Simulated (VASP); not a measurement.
# BaTiO3 (P4/mmm) in VASP: notebook, part 2 of 2

VASP 6.6.1. Earlier steps stand in the parts before.

### 3 Single point, PBEsol

The input, INCAR:

```
PREC = Accurate
ENCUT = 520
EDIFF = 1E-6
ISMEAR = 0
SIGMA = 0.02
LREAL = False
LASPH = True
NELM = 100
ALGO = Normal
ISIF = 2
LWAVE = False
LCHARG = False
GGA = PS
NBANDS = 28
```

The input, KPOINTS:

```
Automatic mesh
0
Gamma
  8 8 8
```

The input, POSCAR:

```
BaTiO3
1.0
    3.9698693310      0.0000000000      0.0000000000
    0.0000000000      3.9698693310      0.0000000000
    0.0000000000      0.0000000000      4.0095680243
Ba Ti O
1 1 3
Direct
    0.5000000000      0.5000000000      0.5000000000
    0.0000000000      0.0000000000      0.0000000000
    0.5000000000      0.0000000000      0.0000000000
    0.0000000000      0.5000000000      0.0000000000
    0.0000000000      0.0000000000      0.5000000000
```

Potentials or basis: VASP PAW PBE potentials, release 64 (Ba_sv, Ti_sv, O).

On the command line:

```sh
$ cat potpaw_PBE.64/Ba_sv/POTCAR potpaw_PBE.64/Ti_sv/POTCAR potpaw_PBE.64/O/POTCAR > POTCAR
$ mpirun -np 1 vasp_std > vasp.out
```

OUTCAR:

```text
PREC = Accurate
   ENCUT = 520
   EDIFF = 1E-6
   ISMEAR = 0
   LREAL = False
   LASPH = True
   NELM = 100
   ISIF = 2
   GGA = PS

 ion  position               nearest neighbor table
   1  0.500  0.500  0.500-   5 2.81   5 2.81   5 2.81   5 2.81   4 2.82   3 2.82   4 2.82   3 2.82
                             4 2.82   3 2.82   4 2.82   3 2.82   2 3.45   2 3.45   2 3.45   2 3.45
   2  0.000  0.000  0.000-   3 1.98   4 1.98   4 1.98   3 1.98   5 2.00   5 2.00   1 3.45   1 3.45
                             1 3.45   1 3.45   1 3.45   1 3.45   1 3.45   1 3.45
   3  0.500  0.000  0.000-   2 1.98   2 1.98   1 2.82   1 2.82   1 2.82   1 2.82
   4  0.000  0.500  0.000-   2 1.98   2 1.98   1 2.82   1 2.82   1 2.82   1 2.82
   5  0.000  0.000  0.500-   2 2.00   2 2.00   1 2.81   1 2.81   1 2.81   1 2.81

  LATTYP: Found a simple tetragonal cell.
 ALAT       =     3.9698693310
 C/A-ratio  =     1.0100000000

  Lattice vectors:

 A1 = (   3.9698693310,   0.0000000000,   0.0000000000)
 A2 = (   0.0000000000,   3.9698693310,   0.0000000000)
 A3 = (   0.0000000000,   0.0000000000,   4.0095680243)

Analysis of symmetry for initial positions (statically):
=====================================================================
 Subroutine PRICEL returns:
 Original cell was already a primitive cell.

 Routine SETGRP: Setting up the symmetry group for a
 simple tetragonal supercell.

 Subroutine GETGRP returns: Found 16 space group operations
 (whereof 16 operations were pure point group operations)
 out of a pool of 16 trial point group operations.

The static configuration has the point symmetry D_4h.

Analysis of symmetry for dynamics (positions and initial velocities):
=====================================================================
 Subroutine PRICEL returns:
 Original cell was already a primitive cell.

 Routine SETGRP: Setting up the symmetry group for a
 simple tetragonal supercell.

 Subroutine GETGRP returns: Found 16 space group operations
 (whereof 16 operations were pure point group operations)
 out of a pool of 16 trial point group operations.

The dynamic configuration has the point symmetry D_4h.

 Subroutine INISYM returns: Found 16 space group operations
 (whereof 16 operations are pure point group operations),
 and found     1 'primitive' translations

----------------------------------------------------------------------------------------

                                     Primitive cell

  volume of cell :      63.1902

  direct lattice vectors                    reciprocal lattice vectors
     3.969869331  0.000000000  0.000000000     0.251897460  0.000000000  0.000000000
     0.000000000  3.969869331  0.000000000     0.000000000  0.251897460  0.000000000
     0.000000000  0.000000000  4.009568024     0.000000000  0.000000000  0.249403425

  length of vectors
     3.969869331  3.969869331  4.009568024     0.251897460  0.251897460  0.249403425

  position of ions in fractional coordinates (direct lattice)
     0.500000000  0.500000000  0.500000000
     0.000000000  0.000000000  0.000000000
     0.500000000  0.000000000  0.000000000
     0.000000000  0.500000000  0.000000000
     0.000000000  0.000000000  0.500000000

  ion indices of the primitive-cell ions
   primitive index   ion index
                 1           1
[... 25 lines left out ...]

 Subroutine IBZKPT returns following result:
 ===========================================

 Found     75 irreducible k-points:

 Following reciprocal coordinates:
            Coordinates               Weight
  0.000000  0.000000  0.000000      1.000000
  0.125000  0.000000  0.000000      4.000000
  0.250000  0.000000  0.000000      4.000000
  0.375000  0.000000  0.000000      4.000000
  0.500000  0.000000  0.000000      2.000000
  0.125000  0.125000  0.000000      4.000000
[... 16 lines left out ...]
  0.375000  0.125000  0.125000     16.000000
  0.500000  0.125000  0.125000      8.000000
 [... further k-points ...]
   k-points           NKPTS =     75   k-points in BZ     NKDIM =     75   number of bands    NBANDS=     28
   number of dos      NEDOS =    301   number of ions     NIONS =      5
   total plane-waves  NPLWV =  27000
   dimension x,y,z NGX =    30 NGY =   30 NGZ =   30
   dimension x,y,z NGXF=    60 NGYF=   60 NGZF=   60
   ions per type =               1   1   3
   NGX,Y,Z   is equivalent  to a cutoff of  12.56, 12.56, 12.44 a.u.
   NGXF,Y,Z  is equivalent  to a cutoff of  25.13, 25.13, 24.88 a.u.
 SYSTEM =  unknown system
   PREC   = accura    normal or accurate (medium, high low for compatibility)
   ISTART =      0    job   : 0-new  1-cont  2-samecut
   ICHARG =      2    charge: 1-file 2-atom 10-const
   ISPIN  =      1    spin polarized calculation?
   LNONCOLLINEAR =      F non collinear calculations
   LSORBIT =      F    spin-orbit coupling
   LASPH  =      T    aspherical Exc in radial PAW
   ENCUT  =  520.0 eV  38.22 Ry    6.18 a.u.   7.38  7.38  7.46*2*pi/ulx,y,z
   NELM   =    100;   NELMIN=  2; NELMDL= -5     # of ELM steps
   EDIFF  = 0.1E-05   stopping-criterion for ELM
   LREAL  =      F    real-space projection
   EDIFFG = 0.1E-04   stopping-criterion for IOM
   NSW    =      0    number of steps for IOM
   IBRION =     -1    ionic relax: 0-MD 1-quasi-New 2-CG
   NFREE  =      0    steps in history (QN), initial steepest desc. (CG)
   ISIF   =      2    stress and relaxation
   ISYM   =      2    0-nonsym 1-usesym 2-fastsym
   POTIM  = 0.5000    time-step for ionic-motion
   TEBEG  =    0.0;   TEEND  =   0.0 temperature during run
   PSTRESS=    0.0 pullay stress
   NELECT =      40.0000    total number of electrons
   NUPDOWN=      -1.0000    fix difference up-down
   EMIN   =  10.00;   EMAX   =-10.00  energy-range for DOS
   EFERMI =   0.00;   METHOD = LEGACY
   ISMEAR =     0;   SIGMA  =   0.02  broadening in eV -4-tet -1-fermi 0-gaus
   EFERMI_NEDOS =   21; number of points for ismear=-14 and -15
   IALGO  =     38    algorithm
   IMIX   =      4    mixing-type and parameters
     AMIX     =   0.40;   BMIX     =  1.00
     AMIX_MAG =   1.60;   BMIX_MAG =  1.00
  volume/ion in A,a.u.               =      12.64        85.29
  Fermi-wavevector in a.u.,A,eV,Ry     =   1.405653  2.656299 26.883216  1.975861
  Thomas-Fermi vector in A             =   2.528093
   LORBIT       =      0    0 simple, 1 ext, 2 COOP (PROOUT), +10 PAW based schemes
   GGA     = PS    functional components
   LHFCALC =     F    Hartree Fock is set to
   AEXX    =    0.0000 exact exchange contribution
   IVDW    =     0    specifies the selected vdW correction
   LEPSILON=     F    determine dielectric tensor
   LRPA    =     F    only Hartree local field effects (RPA)
 non-spin polarized calculation
 Gauss-broadening in eV      SIGMA  =   0.02
  energy-cutoff  :      520.00
  volume of cell :       63.19
 maximum number of plane-waves:      1743
 NGX is ok and might be reduce to    30

 number of electron      39.9999978 magnetization

 Free energy of the ion-electron system (eV)
  ---------------------------------------------------
  ext. energy  EPLUGINS =         0.00000000
  ---------------------------------------------------
  free energy    TOTEN  =       -41.97906672 eV

  energy without entropy =      -41.97906672  energy(sigma->0) =      -41.97906672

 E-fermi :   4.0100     XC(G=0): -11.5950

 val. band max:        3.8191647110   @ k =   0.5000   0.5000   0.5000
 cond. band min:       5.5246144095   @ k =   0.0000   0.0000   0.0000
 fundamental gap:      1.7054496985
 Fermi energy:         4.0100038893

 k-point     1 :       0.0000    0.0000    0.0000
  band No.  band energies     occupation
      1     -52.5042      2.00000
      2     -28.8384      2.00000
      3     -28.8384      2.00000
      4     -28.8329      2.00000
      5     -20.9220      2.00000
      6     -13.0475      2.00000
[... 733 lines left out ...]
     27      11.7335      0.00000
     28      12.6121      0.00000

 [... further k-points ...]
[... 5 lines left out ...]
  --------------------------------------------------------------------------------------
  -------------------------------------------------------------------------------------
  Total        0.3497340      0.3497340     -0.4438008      0.0000000     -0.0000000      0.0000000
  in kB        8.8674433      8.8674433    -11.2524911      0.0000000     -0.0000000      0.0000000
  external PRESSURE =       2.1607985 kB  Pullay stress =       0.0000000 kB

 VOLUME and BASIS-vectors are now :
 -----------------------------------------------------------------------------
  energy-cutoff  :      520.00
  volume of cell :       63.19
      direct lattice vectors                 reciprocal lattice vectors
     3.969869331  0.000000000  0.000000000     0.251897460  0.000000000  0.000000000
     0.000000000  3.969869331  0.000000000     0.000000000  0.251897460  0.000000000
     0.000000000  0.000000000  4.009568024     0.000000000  0.000000000  0.249403425

 POSITION                                       TOTAL-FORCE (eV/Angst)
 -----------------------------------------------------------------------------------
      1.98493      1.98493      2.00478         0.000000      0.000000      0.000000
      0.00000      0.00000      0.00000         0.000000      0.000000      0.000000
      1.98493      0.00000      0.00000         0.000000      0.000000      0.000000
      0.00000      1.98493      0.00000         0.000000      0.000000      0.000000
      0.00000      0.00000      2.00478         0.000000      0.000000      0.000000
 -----------------------------------------------------------------------------------
    total drift:                                0.000000     -0.000000      0.000000

  FREE ENERGIE OF THE ION-ELECTRON SYSTEM (eV)
  ---------------------------------------------------
  free  energy   TOTEN  =       -41.9790667201 eV

  energy  without entropy=      -41.9790667201  energy(sigma->0) =      -41.97906672
```

OSZICAR:

```text
N       E                     dE             d eps       ncg     rms          rms(c)
DAV:   1     0.420846580651E+03    0.42085E+03   -0.20415E+04  4208   0.152E+03
DAV:   2    -0.957178983016E+01   -0.43042E+03   -0.41029E+03  4852   0.416E+02
DAV:   3    -0.501701682281E+02   -0.40598E+02   -0.40168E+02  4912   0.132E+02
DAV:   4    -0.522348543294E+02   -0.20647E+01   -0.20604E+01  6556   0.263E+01
DAV:   5    -0.522709272329E+02   -0.36073E-01   -0.36058E-01  5300   0.337E+00    0.229E+01
DAV:   6    -0.422060101026E+02    0.10065E+02   -0.52615E+01  5700   0.653E+01    0.972E+00
DAV:   7    -0.421258375126E+02    0.80173E-01   -0.86151E+00  5436   0.210E+01    0.673E+00
DAV:   8    -0.419757065579E+02    0.15013E+00   -0.94131E-01  5128   0.891E+00    0.257E+00
DAV:   9    -0.419968987585E+02   -0.21192E-01   -0.19210E-01  5352   0.273E+00    0.121E+00
DAV:  10    -0.419797826130E+02    0.17116E-01   -0.90455E-02  5044   0.289E+00    0.290E-01
DAV:  11    -0.419791356842E+02    0.64693E-03   -0.45097E-03  5992   0.488E-01    0.534E-02
DAV:  12    -0.419790777369E+02    0.57947E-04   -0.28479E-04  4812   0.161E-01    0.417E-02
DAV:  13    -0.419790803476E+02   -0.26107E-05   -0.18356E-04  5660   0.142E-01    0.338E-02
DAV:  14    -0.419790665054E+02    0.13842E-04   -0.61252E-05  5892   0.605E-02    0.692E-03
DAV:  15    -0.419790667201E+02   -0.21466E-06   -0.29578E-06  4496   0.120E-02
   1 F= -.41979067E+02 E0= -.41979067E+02  d E =-.632583E-44
```

It took 51 s on 1 thread of Intel Xeon 6975P-C (Granite Rapids), shared host; peak memory 0.26 GiB.

What came out:

```
Free energy            : -41.9791 eV
Pressure               : 0.2 GPa
Band gap on the k mesh : 1.71 eV (least direct gap 1.85 eV)
```

Levels at points of the mesh, in eV from the valence-band top:
```csv
k point,band 18,band 19,band 20,band 21,band 22,band 23
"(0.00, 0.00, 0.00)",-0.15,-0.14,-0.14,1.71,1.71,1.72
"(0.50, 0.00, 0.00)",-1.93,-0.75,-0.74,1.88,3.57,3.58
"(0.50, 0.50, 0.00)",-0.83,-0.83,-0.09,3.58,3.58,4.01
"(0.00, 0.00, 0.50)",-1.81,-0.73,-0.73,1.89,3.49,3.49
"(0.50, 0.00, 0.50)",-0.92,-0.91,-0.12,3.50,3.59,3.96
"(0.50, 0.50, 0.50)",-0.02,-0.02,0.00,4.23,4.23,4.28
```

Caveat: the PAW data sets were made with another functional, which shifts forces and pressure a little; spin-orbit coupling is left out, which moves the levels of the heavy elements. A k mesh can miss the band edges.

### 4 Single point, PBEsol (strain along c alone, the other axes held: +2.0 %)

The input, INCAR:

```
ALGO     = Normal         # electronic algorithm
EDIFF    = 1E-6           # SCF threshold, eV
ENCUT    = 520            # plane-wave cutoff, eV
GGA      = PS             # functional
ISIF     = 2              # what is computed and relaxed
ISMEAR   = 0              # smearing method
LASPH    = T              # aspherical terms in the spheres
LCHARG   = F              # write CHGCAR
LREAL    = F              # projectors in reciprocal space
LWAVE    = F              # write WAVECAR
NBANDS   = 28             # bands
NELM     = 100            # most SCF steps
PREC     = Accurate       # precision mode
SIGMA    = 0.02           # smearing width, eV
```

The input, KPOINTS:

```
k-points
0
Gamma
  8 8 8
```

Edit POSCAR of step 3 so:

```diff
@@ -4,3 +4,3 @@
     0.0000000000      3.9698693310      0.0000000000
-    0.0000000000      0.0000000000      4.0095680243
+    0.0000000000      0.0000000000      4.0492667176
 Ba Ti O
```

On the command line:

```sh
$ cat potpaw_PBE.64/Ba_sv/POTCAR potpaw_PBE.64/Ti_sv/POTCAR potpaw_PBE.64/O/POTCAR > POTCAR
$ mpirun -np 1 vasp_std > vasp.out
```

Run time: 52 s. Hardware: 1 thread of Intel Xeon 6975P-C (Granite Rapids), shared host; peak memory 0.26 GiB.

It converged, with:

* Free energy: -41.9697 eV
* Pressure: -1.4 GPa
* Band gap on the k mesh: 1.67 eV (least direct gap 1.83 eV)

Stress tensor (GPa, compression positive):
```
-0.18  0.00  0.00
 0.00 -0.18  0.00
 0.00  0.00 -3.96
```

Levels at points of the mesh, in eV from the valence-band top:
```tsv
k point	band 17	band 18	band 19	band 20	band 21	band 22	band 23	band 24
(0.00, 0.00, 0.00)	-1.12	-0.19	-0.16	-0.16	1.67	1.67	1.70	3.86
(0.50, 0.00, 0.00)	-1.97	-1.96	-0.77	-0.75	1.84	3.54	3.54	3.91
(0.50, 0.50, 0.00)	-1.77	-0.79	-0.79	-0.08	3.55	3.55	3.98	4.66
(0.00, 0.00, 0.50)	-1.75	-1.75	-0.74	-0.74	1.86	3.37	3.37	4.02
(0.50, 0.00, 0.50)	-1.77	-0.97	-0.96	-0.15	3.38	3.55	3.87	4.86
(0.50, 0.50, 0.50)	-2.39	-0.04	-0.04	0.00	4.14	4.14	4.24	6.58
```

Caveat: the cell differs from its parent crystal (strain along c alone, the other axes held: +2.0 %); the PAW data sets were made with another functional, which shifts forces and pressure a little; spin-orbit coupling is left out, which moves the levels of the heavy elements. A k mesh can miss the band edges.
